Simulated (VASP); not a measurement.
# ZrSe2 in VASP: further runs

The runs below take ZrSe2 through single point, relaxation of the atoms, with PBE+D3(BJ).

Everything below comes from runs of VASP 6.6.1. Logs are shortened: lines on timing, memory, paths and dates and some standing lists are left out, and cuts for length are marked.

## (1) The cell of the first run

The cell holds a slab with vacuum, 3 atoms: a = 3.756 Å, b = 3.756 Å, c = 21.188 Å, α = 90.00°, β = 90.00°, γ = 120.00°.

## (2) Single point, PBE+D3(BJ)

The input, INCAR:

```
SYSTEM = ZrSe2
  PREC = Accurate
  ENCUT = 400
  EDIFF = 1E-6
  ISMEAR = 0
  SIGMA = 0.05
  LREAL = .False.
  LASPH = .True.
  NELM = 120
  ALGO = Normal
  ISIF = 2
  LWAVE = .False.
  LCHARG = .False.
  LDIPOL = .True.
  IDIPOL = 3
  DIPOL = 0.5 0.5 0.500
  GGA = PE
  IVDW = 12
  NBANDS = 19
  GGA_COMPAT = .False.
  NELMDL = -8
```

The input, KPOINTS:

```
Automatic mesh
0
Gamma
  9 9 1
  0 0 0
```

The input, POSCAR:

```
ZrSe2
1.0
    3.7564115474      0.0000000000      0.0000000000
   -1.8782057737      3.2531478271      0.0000000000
    0.0000000000      0.0000000000     21.1884852918
Se Zr
2 1
Direct
    0.6666666667      0.3333333333      0.4247590083
    0.3333333333      0.6666666667      0.5752409917
    0.0000000000      0.0000000000      0.5000000049
```

Potentials or basis: VASP PAW PBE potentials, release 64 (Se, Zr_sv).

Started as:

```
$ cat potpaw_PBE.64/Se/POTCAR potpaw_PBE.64/Zr_sv/POTCAR > POTCAR
$ mpirun -np 1 vasp_std > vasp.out
```

OUTCAR:

```text
SYSTEM = ZrSe2
   PREC = Accurate
   ENCUT = 400
   EDIFF = 1E-6
   ISMEAR = 0
   LREAL = .False.
   LASPH = .True.
   NELM = 120
   ISIF = 2
   GGA = PE
   IVDW = 12
   NELMDL = -8
 IVDW          = 12

 ion  position               nearest neighbor table
   1  0.667  0.333  0.425-   3 2.69   3 2.69   3 2.69
   2  0.333  0.667  0.575-   3 2.69   3 2.69   3 2.69
   3  0.000  0.000  0.500-   2 2.69   2 2.69   2 2.69   1 2.69   1 2.69   1 2.69

  LATTYP: Found a hexagonal cell.
 ALAT       =     3.7564115474
 C/A-ratio  =     5.6406187193

  Lattice vectors:

 A1 = (   3.7564115474,   0.0000000000,   0.0000000000)
 A2 = (  -1.8782057737,   3.2531478271,   0.0000000000)
 A3 = (   0.0000000000,   0.0000000000,  21.1884852918)

Analysis of symmetry for initial positions (statically):
=====================================================================
 Subroutine PRICEL returns:
 Original cell was already a primitive cell.

 Routine SETGRP: Setting up the symmetry group for a
 hexagonal supercell.

 Subroutine GETGRP returns: Found 12 space group operations
 (whereof 12 operations were pure point group operations)
 out of a pool of 24 trial point group operations.

The static configuration has the point symmetry D_3d.

Analysis of symmetry for dynamics (positions and initial velocities):
=====================================================================
 Subroutine PRICEL returns:
 Original cell was already a primitive cell.

 Routine SETGRP: Setting up the symmetry group for a
 hexagonal supercell.

 Subroutine GETGRP returns: Found 12 space group operations
 (whereof 12 operations were pure point group operations)
 out of a pool of 24 trial point group operations.

The dynamic configuration has the point symmetry D_3d.

 Subroutine INISYM returns: Found 12 space group operations
 (whereof 12 operations are pure point group operations),
 and found     1 'primitive' translations

----------------------------------------------------------------------------------------

                                     Primitive cell

  volume of cell :     258.9267

  direct lattice vectors                    reciprocal lattice vectors
     3.756411547  0.000000000  0.000000000     0.266211513  0.153697288  0.000000000
    -1.878205774  3.253147827  0.000000000     0.000000000  0.307394577  0.000000000
     0.000000000  0.000000000 21.188485292     0.000000000  0.000000000  0.047195445

[... 75 lines left out ...]
   NSW    =      0    number of steps for IOM
   IBRION =     -1    ionic relax: 0-MD 1-quasi-New 2-CG
   NFREE  =      0    steps in history (QN), initial steepest desc. (CG)
   ISIF   =      2    stress and relaxation
   ISYM   =      2    0-nonsym 1-usesym 2-fastsym
   POTIM  = 0.5000    time-step for ionic-motion
   TEBEG  =    0.0;   TEEND  =   0.0 temperature during run
   PSTRESS=    0.0 pullay stress
   NELECT =      24.0000    total number of electrons
   NUPDOWN=      -1.0000    fix difference up-down
   EMIN   =  10.00;   EMAX   =-10.00  energy-range for DOS
   EFERMI =   0.00;   METHOD = LEGACY
   ISMEAR =     0;   SIGMA  =   0.05  broadening in eV -4-tet -1-fermi 0-gaus
   EFERMI_NEDOS =   21; number of points for ismear=-14 and -15
   IALGO  =     38    algorithm
   IMIX   =      4    mixing-type and parameters
     AMIX     =   0.40;   BMIX     =  1.00
     AMIX_MAG =   1.60;   BMIX_MAG =  1.00
  volume/ion in A,a.u.               =      86.31       582.44
  Fermi-wavevector in a.u.,A,eV,Ry     =   0.740889  1.400077  7.468456  0.548916
  Thomas-Fermi vector in A             =   1.835398
   LORBIT       =      0    0 simple, 1 ext, 2 COOP (PROOUT), +10 PAW based schemes
   GGA     = PE    functional components
   LHFCALC =     F    Hartree Fock is set to
   AEXX    =    0.0000 exact exchange contribution
   IVDW    =    12    specifies the selected vdW correction
   LEPSILON=     F    determine dielectric tensor
   LRPA    =     F    only Hartree local field effects (RPA)
 non-spin polarized calculation
 Gauss-broadening in eV      SIGMA  =   0.05
  energy-cutoff  :      400.00
  volume of cell :      258.93
 maximum number of plane-waves:      4734
 NGX is ok and might be reduce to    28

 number of electron      23.9999997 magnetization

 dipolmoment           0.000000      0.000000     -0.000001 electrons x Angstroem

 Free energy of the ion-electron system (eV)
  ---------------------------------------------------
  ext. energy  EPLUGINS =         0.00000000
  ---------------------------------------------------
  free energy    TOTEN  =       -19.58270860 eV

  energy without entropy =      -19.58270859  energy(sigma->0) =      -19.58270860

 E-fermi :  -2.4109     XC(G=0):  -3.2751

 val. band max:       -2.6088217769   @ k =   0.0000   0.0000   0.0000
 cond. band min:      -2.2059944142   @ k =   0.4444  -0.0000   0.0000
 fundamental gap:      0.4028273626
 Fermi energy:        -2.4108513312

 k-point     1 :       0.0000    0.0000    0.0000
  band No.  band energies     occupation
      1     -52.0619      2.00000
      2     -30.1087      2.00000
      3     -29.9937      2.00000
      4     -29.9937      2.00000
      5     -15.6412      2.00000
      6     -14.7585      2.00000
[... 241 lines left out ...]
      6     -14.5578      2.00000
[... 11 lines left out ...]
     18       4.6396      0.00000
     19       5.2524      0.00000

------------------------ aborting loop because EDIFF is reached ----------------------------------------

 vacuum level on the upper side and lower side of the slab       (xc-potential included)        -0.127        -0.127

 Edisp (eV)   -0.81865

 E8    (eV) :    -0.3925

  FORCE on cell =-STRESS in cart. coord.  units (eV):
  Direction    XX          YY          ZZ          XY          YZ          ZX
  --------------------------------------------------------------------------------------
  -------------------------------------------------------------------------------------
  Total      -0.02258    -0.02258    -0.03733     0.00000     0.00000     0.00000
  in kB      -0.13969    -0.13969    -0.23098     0.00000     0.00000     0.00000
  external pressure =       -0.17 kB  Pullay stress =        0.00 kB

 VOLUME and BASIS-vectors are now :
 -----------------------------------------------------------------------------
  energy-cutoff  :      400.00
  volume of cell :      258.93
      direct lattice vectors                 reciprocal lattice vectors
     3.756411547  0.000000000  0.000000000     0.266211513  0.153697288  0.000000000
    -1.878205774  3.253147827  0.000000000     0.000000000  0.307394577  0.000000000
     0.000000000  0.000000000 21.188485292     0.000000000  0.000000000  0.047195445

 POSITION                                       TOTAL-FORCE (eV/Angst)
 -----------------------------------------------------------------------------------
      1.87821      1.08438      9.00000         0.000000      0.000000     -0.003400
     -0.00000      2.16877     12.18849        -0.000000     -0.000000      0.003400
      0.00000      0.00000     10.59424        -0.000000      0.000000      0.000000
 -----------------------------------------------------------------------------------
    total drift:                                0.000000     -0.000000     -0.000282

  FREE ENERGIE OF THE ION-ELECTRON SYSTEM (eV)
  ---------------------------------------------------
  free  energy   TOTEN  =       -20.4013578276 eV

  energy  without entropy=      -20.4013578274  energy(sigma->0) =      -20.40135783

 vacuum level on the upper side and lower side of the slab         2.834         2.835
```

OSZICAR:

```text
N       E                     dE             d eps       ncg     rms          rms(c)
DAV:   1     0.132831764599E+03    0.13283E+03   -0.94108E+03   592   0.786E+02
DAV:   2    -0.611242272686E+01   -0.13894E+03   -0.13622E+03   625   0.197E+02
DAV:   3    -0.209171259108E+02   -0.14805E+02   -0.14761E+02   810   0.538E+01
[... 17 lines left out ...]
DAV:  21    -0.195827000179E+02   -0.68436E-05   -0.51540E-07   482   0.192E-03    0.552E-04
DAV:  22    -0.195827041032E+02   -0.40853E-05   -0.15591E-07   460   0.118E-03    0.453E-04
DAV:  23    -0.195827061500E+02   -0.20468E-05   -0.39504E-08   436   0.558E-04    0.219E-04
DAV:  24    -0.195827082261E+02   -0.20760E-05   -0.50963E-08   447   0.552E-04    0.299E-04
DAV:  25    -0.195827085952E+02   -0.36915E-06   -0.48124E-09   381   0.234E-04
   1 F= -.20401358E+02 E0= -.20401358E+02  d E =-.215370E-09
```

Wall time 3.1 min (1 thread of Intel Xeon 8259CL, shared host); peak memory 0.32 GiB.

Results:

```
Free energy                : -20.4014 eV
Largest force              : 0.003 eV/Å
Band gap on the k mesh     : 0.40 eV (least direct gap 1.10 eV)
Dispersion energy per atom : -0.273 eV
```

Forces on the atoms (eV/Å):
```
Se   0.000  0.000 -0.003
Se   0.000  0.000  0.003
Zr   0.000  0.000  0.000
```

Caveat: semilocal functionals underestimate gaps, and a narrow one can read as zero.

## (3) Single point, PBE+D3(BJ)

This run uses another cell than the first one.

The input, INCAR:

```
  ALGO = Normal
  DIPOL = 0.5 0.5 0.500
  EDIFF = 1E-6
  ENCUT = 400
  GGA = PE
  GGA_COMPAT = False
  IDIPOL = 3
  ISIF = 2
  ISMEAR = 0
  IVDW = 12
  LASPH = True
  LCHARG = False
  LDIPOL = True
  LREAL = False
  LWAVE = False
  NBANDS = 19
  NELM = 120
  NELMDL = -8
  PREC = Accurate
  SIGMA = 0.05
```

The input, KPOINTS:

```
k-points
0
Gamma
  12 12 1
```

The input, POSCAR:

```
ZrSe2
1.0
    3.7564115474      0.0000000000      0.0000000000
   -1.8782057737      3.2531478271      0.0000000000
    0.0000000000      0.0000000000     21.0960000173
Se Zr
2 1
Direct
    0.6666666667      0.3333333333      0.4244291487
    0.3333333333      0.6666666667      0.5755708480
    0.0000000000      0.0000000000      0.5000000033
```

Potentials or basis: VASP PAW PBE potentials, release 64 (Se, Zr_sv).

Started as:

```
$ cat potpaw_PBE.64/Se/POTCAR potpaw_PBE.64/Zr_sv/POTCAR > POTCAR
$ mpirun -np 1 vasp_std > vasp.out
```

OUTCAR:

```text
EDIFF = 1E-6
   ENCUT = 400
   GGA = PE
   ISIF = 2
   ISMEAR = 0
   IVDW = 12
   LASPH = True
   LREAL = False
   NELM = 120
   NELMDL = -8
   PREC = Accurate
 IVDW          = 12

 ion  position               nearest neighbor table
   1  0.667  0.333  0.424-   3 2.69   3 2.69   3 2.69
   2  0.333  0.667  0.576-   3 2.69   3 2.69   3 2.69
   3  0.000  0.000  0.500-   2 2.69   2 2.69   2 2.69   1 2.69   1 2.69   1 2.69

  LATTYP: Found a hexagonal cell.
 ALAT       =     3.7564115474
 C/A-ratio  =     5.6159980745

[... 613 lines left out ...]

  FORCE on cell =-STRESS in cart. coord.  units (eV):
  Direction    XX          YY          ZZ          XY          YZ          ZX
  --------------------------------------------------------------------------------------
  -------------------------------------------------------------------------------------
  Total      -0.03957    -0.03957    -0.02837     0.00000    -0.00000     0.00000
  in kB      -0.24591    -0.24591    -0.17633     0.00000    -0.00000     0.00000
  external pressure =       -0.22 kB  Pullay stress =        0.00 kB

 VOLUME and BASIS-vectors are now :
 -----------------------------------------------------------------------------
  energy-cutoff  :      400.00
  volume of cell :      257.80
      direct lattice vectors                 reciprocal lattice vectors
     3.756411547  0.000000000  0.000000000     0.266211513  0.153697288  0.000000000
    -1.878205774  3.253147827  0.000000000     0.000000000  0.307394577  0.000000000
     0.000000000  0.000000000 21.096000017     0.000000000  0.000000000  0.047402351

 POSITION                                       TOTAL-FORCE (eV/Angst)
 -----------------------------------------------------------------------------------
      1.87821      1.08438      8.95376         0.000000     -0.000000     -0.006345
     -0.00000      2.16877     12.14224        -0.000000      0.000000      0.006345
      0.00000      0.00000     10.54800        -0.000000      0.000000      0.000000
 -----------------------------------------------------------------------------------
    total drift:                                0.000000     -0.000000     -0.000137

  FREE ENERGIE OF THE ION-ELECTRON SYSTEM (eV)
  ---------------------------------------------------
  free  energy   TOTEN  =       -20.4035690326 eV

  energy  without entropy=      -20.4035690322  energy(sigma->0) =      -20.40356903

 vacuum level on the upper side and lower side of the slab         2.846         2.846
```

OSZICAR:

```text
N       E                     dE             d eps       ncg     rms          rms(c)
DAV:   1     0.139663971609E+03    0.13966E+03   -0.94075E+03   917   0.784E+02
DAV:   2    -0.531207192024E+01   -0.14498E+03   -0.14095E+03   980   0.197E+02
DAV:   3    -0.206956818343E+02   -0.15384E+02   -0.15333E+02  1323   0.555E+01
DAV:   4    -0.211952812102E+02   -0.49960E+00   -0.49804E+00  1017   0.842E+00
[... 16 lines left out ...]
DAV:  21    -0.195848885721E+02   -0.67128E-05   -0.49769E-07   752   0.192E-03    0.495E-04
DAV:  22    -0.195848933407E+02   -0.47687E-05   -0.18232E-07   707   0.124E-03    0.507E-04
DAV:  23    -0.195848959754E+02   -0.26346E-05   -0.57395E-08   714   0.651E-04    0.215E-04
DAV:  24    -0.195848976574E+02   -0.16820E-05   -0.35372E-08   696   0.490E-04    0.289E-04
DAV:  25    -0.195848980288E+02   -0.37141E-06   -0.51954E-09   630   0.235E-04
   1 F= -.20403569E+02 E0= -.20403569E+02  d E =-.456347E-09
```

stdout:

```text
POSCAR found type information on POSCAR SeZr
 POSCAR found :  2 types and       3 ions
 scaLAPACK will be used
 LDA part: xc-table for (Slater+PW92), standard interpolation
 POSCAR, INCAR and KPOINTS ok, starting setup
 FFT: planning ... GRIDC
 FFT: planning ... GRID_SOFT
 FFT: planning ... GRID
 WAVECAR not read
 entering main loop
```

It took 4.4 min on 1 thread of Intel Xeon 8259CL, shared host; peak memory 0.33 GiB.

Results:

```yaml
Free_energy: -20.4036 eV
Largest_force: 0.006 eV/Å
Band_gap_on_the_k_mesh: 0.38 eV (least direct gap 1.10 eV)
Dispersion_energy_per_atom: -0.273 eV
```

Forces on the atoms (eV/Å):
```
Se   0.000  0.000 -0.006
Se   0.000  0.000  0.006
Zr   0.000  0.000  0.000
```

Caveat: semilocal functionals underestimate gaps, and a narrow one can read as zero.

## (4) Relaxation of the atoms, PBE+D3(BJ)

The input, INCAR:

```
PREC = Accurate ; ENCUT = 450
EDIFF = 1E-7 ; ISMEAR = 0
SIGMA = 0.05 ; LREAL = False
LASPH = True ; NELM = 120
ALGO = Normal ; ISIF = 2
LWAVE = False ; LCHARG = False
LDIPOL = True ; IDIPOL = 3
DIPOL = 0.5 0.5 0.500 ; GGA = PE
IVDW = 12 ; IBRION = 2
NSW = 60 ; EDIFFG = -0.04
GGA_COMPAT = False ; NELMIN = 4
NELMDL = -8
```

The input, KPOINTS:

```
Automatic mesh
0
Gamma
  9 9 1
```

The input, POSCAR:

```
ZrSe2
1.0
    3.7564115474      0.0000000000      0.0000000000
   -1.8782057737      3.2531478271      0.0000000000
    0.0000000000      0.0000000000     21.1884852918
Se Zr
2 1
Direct
    0.6666666667      0.3333333333      0.4247590083
    0.3333333333      0.6666666667      0.5752409917
    0.0000000000      0.0000000000      0.5000000049
```

Started as:

```
$ cat potpaw_PBE.64/Se/POTCAR potpaw_PBE.64/Zr_sv/POTCAR > POTCAR
$ mpirun -np 1 vasp_std > vasp.out
```

Run time: 3 min. Hardware: 1 thread of Intel Xeon 8259CL, shared host; peak memory 0.34 GiB.

It converged, with:

| Item | Value |
| --- | --- |
| Free energy | -20.4020 eV |
| Band gap on the k mesh | 0.40 eV (least direct gap 1.10 eV) |
| Dispersion energy per atom | -0.273 eV |

Forces in eV/Å, atoms in the order of the input:
```
Se   0.000  0.000 -0.002
Se   0.000  0.000  0.002
Zr   0.000  0.000  0.000
```

Final structure:
```yaml
crystal:
  lattice:
    - [3.75641, 0.00000, 0.00000]
    - [-1.87821, 3.25315, 0.00000]
    - [0.00000, 0.00000, 21.18849]
  atoms:
    - { symbol: Se, position: [0.66667, 0.33333, 0.42476] }
    - { symbol: Se, position: [0.33333, 0.66667, 0.57524] }
    - { symbol: Zr, position: [0.00000, 0.00000, 0.50000] }
```

Levels at points of the mesh, in eV from the valence-band top:
```csv
k point,band 8,band 9,band 10,band 11,band 12,band 13,band 14,band 15,band 16
"(0.00, 0.00, 0.00)",-2.51,-2.51,-1.25,0.00,0.00,1.10,1.10,1.62,4.47
```

Caveat: the relaxation stopped at its first step, so nothing moved; semilocal functionals underestimate gaps, and a narrow one can read as zero.

## (5) Overview

```tsv
task	cell	k mesh	cutoff (eV)	gap on the mesh (eV)
single point	a = 3.756, b = 3.756, c = 21.188 Å, angles 90.0, 90.0, 120.0°, 3 atoms	9 × 9 × 1	400	0.40
single point	a = 3.756, b = 3.756, c = 21.096 Å, angles 90.0, 90.0, 120.0°, 3 atoms	12 × 12 × 1	400	0.38
relaxation of the atoms	atoms relaxed from a = 3.756, b = 3.756, c = 21.188 Å, angles 90.0, 90.0, 120.0°, 3 atoms	9 × 9 × 1	450	0.40
```

Alike in all rows: level PBE+D3(BJ); potentials or basis VASP PAW PBE potentials, release 64 (Se, Zr_sv); no spin polarisation; smearing gaussian 0.05 eV.

Caveats: semilocal functionals underestimate gaps, and a narrow one can read as zero; the relaxation stopped at its first step, so nothing moved (at least some runs).

Absolute energies hang on the potentials; compare differences alone.
